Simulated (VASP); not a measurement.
A run of VASP 6.6.1 is set up as follows.

INCAR

```
SYSTEM = GaAs
PREC     = Accurate       ! precision mode
ENCUT    = 500            ! plane-wave cutoff, eV
EDIFF    = 1E-6           ! SCF threshold, eV
ISMEAR   = 0              ! smearing method
SIGMA    = 0.02           ! smearing width, eV
LREAL    = .FALSE.        ! projectors in reciprocal space
LASPH    = .TRUE.         ! aspherical terms in the spheres
NELM     = 120            ! most SCF steps
ALGO     = Normal         ! electronic algorithm
ISIF     = 2              ! what is computed and relaxed
LWAVE    = .FALSE.        ! write WAVECAR
LCHARG   = .TRUE.         ! write CHGCAR
LELF     = .TRUE.         ! ELF
LVHAR    = .TRUE.       
NBANDS   = 16             ! bands
GGA_COMPAT= .FALSE.
```

File KPOINTS:

```
regular mesh
0
G
  12 12 12
  0 0 0
```

POSCAR

```
GaAs
1.0
    0.0000000000      2.7444934185      2.7444934185
    2.7444934185      0.0000000000      2.7444934185
    2.7444934185      2.7444934185      0.0000000000
Ga As
1 1
Direct
    0.0000000000      0.0000000000      0.0000000000
    0.7500000000      0.7500000000      0.7500000000
```

Potentials or basis: VASP PAW LDA potentials, release 64 (Ga_d, As).

Command:

```bash
$ cat potpaw_LDA.64/Ga_d/POTCAR potpaw_LDA.64/As/POTCAR > POTCAR
$ mpirun -np 1 vasp_std > vasp.out
```

(1) Estimate the band gap on the k mesh.

(2) Estimate the pressure.

Answers

(1) 1.02 eV.

(2) 5.7 GPa.

Caveat: the cell stands under pressure.

Cost: the LDA single point behind this (2 atoms in its input) needed 30 s (wall time) on one MPI rank of Intel Xeon (Emerald Rapids). The host was shared with other jobs, which can slow a run.
